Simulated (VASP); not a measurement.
Input of a VASP 6.6.1 run:

INCAR

```
  PREC = Accurate
  ENCUT = 520
  EDIFF = 1E-6
  ISMEAR = 0
  SIGMA = 0.05
  LREAL = False
  LASPH = True
  NELM = 100
  ALGO = Normal
  ISIF = 2
  LWAVE = False
  LCHARG = False
  GGA = PS
  NBANDS = 64
```

KPOINTS

```
Automatic mesh
0
Gamma
  9 9 1
```

Contents of POSCAR:

```
Te2Mo
1.0
    3.4932091909      0.0000000000      0.0000000000
   -1.7466045954      3.0252079000      0.0000000000
    0.0000000000      0.0000000000     37.5161156315
Te Mo
8 4
Direct
    0.5504521508      0.8256086723      0.8765680681
    0.3333333333      0.6666666667      0.2318351738
    0.6666666667      0.3333333333      0.6719958813
    0.6666666667      0.3333333333      0.0453069351
    0.6666666667      0.3333333333      0.7681648262
    0.6666666667      0.3333333333      0.1415574758
    0.3333333333      0.6666666667      0.9546930649
    0.3333333333      0.6666666667      0.3280041187
    0.3333333333      0.6666666667      0.7200184287
    0.3333333333      0.6666666667      0.0934314856
    0.6666666667      0.3333333333      0.9065685144
    0.6666666667      0.3333333333      0.2799815713
```

Potentials or basis: VASP PAW PBE potentials, release 64 (Te, Mo_sv).

Launch:

```console
$ cat potpaw_PBE.64/Te/POTCAR potpaw_PBE.64/Mo_sv/POTCAR > POTCAR
$ mpirun -np 1 vasp_std > vasp.out
```

Q: Estimate the largest force.

A: 25.263 eV/Å.

Q: Estimate the band gap on the k mesh.

A: Zero (bands 52 and 53 overlap by 1.50 eV).

Forces on the atoms (eV/Å):
```
Te    1.476 -15.648 -19.778
Te    0.000   0.000  -0.045
Te   -0.002  -0.001  -0.042
Te   -0.002  -0.003  -0.057
Te    0.000  -0.003   0.095
Te    0.002   0.001   0.026
Te   -0.452  -0.092   2.268
Te    0.000   0.000   0.026
Mo    0.002   0.004   0.064
Mo   -0.001   0.002   0.021
Mo   -1.023  15.740  17.406
Mo    0.000   0.000   0.018
```

Caveat: the cell differs from its parent crystal (atom 1 (Te) moved by +0.680 Å along x and +0.680 Å along [0 0 1]); atoms lie so close that the PAW spheres overlap strongly, which falsifies energies and pressures; there is no dipole correction, which matters where the two faces differ; the PAW data sets were made with another functional, which shifts forces and pressure a little; spin-orbit coupling is left out, which moves the levels of the heavy elements.

Cost: the PBEsol single point behind this (12 atoms in its input) took 43 min on one MPI rank of AMD EPYC 9R45 (Zen 5). The host was shared, so the time is rough.
